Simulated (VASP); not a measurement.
Input of a VASP 6.6.1 run:

File INCAR:

```
  ALGO = Normal
  DIPOL = 0.5 0.5 0.312
  EDIFF = 1E-6
  ENCUT = 520
  GGA = PS
  IDIPOL = 3
  ISIF = 2
  ISMEAR = -1
  LASPH = True
  LCHARG = False
  LDIPOL = True
  LREAL = False
  LWAVE = False
  NBANDS = 19
  NELM = 60
  PREC = Accurate
  SIGMA = 0.02
```

Contents of KPOINTS:

```
k-points
0
Gamma
  12 12 1
```

POSCAR

```
CrO2
1.0
    2.5874086474      0.0000000000      0.0000000000
   -1.2937043237      2.2407616186      0.0000000000
    0.0000000000      0.0000000000     28.8147732808
Cr O
1 2
Direct
    0.3333333333      0.6666666667      0.3123397818
    0.6666666667      0.3333333333      0.3522095596
    0.6666666667      0.3333333333      0.2724700040
```

Potentials or basis: VASP PAW PBE potentials, release 64 (Cr_pv, O).

Launch:

```console
$ cat potpaw_PBE.64/Cr_pv/POTCAR potpaw_PBE.64/O/POTCAR > POTCAR
$ mpirun -np 1 vasp_std > vasp.out
```

Task: What does it give for the band gap on the k mesh?

Result: 0.47 eV (least direct gap 1.72 eV).

Task: What does it give for the largest force?

Result: 0.122 eV/Å.

Forces on the atoms (eV/Å):
```
Cr   0.000  0.000  0.000
O    0.000  0.000  0.122
O    0.000  0.000 -0.122
```

Caveat: the PAW data sets were made with another functional, which shifts forces and pressure a little. Spin polarisation is off, so any magnetic state and its effect on volume and gap are missing.

Time and hardware: the PBEsol single point behind this (3 atoms in its input) took 52 s of wall time on one MPI rank of Intel Xeon 6975P-C (Granite Rapids). The host was shared, so the time is rough.
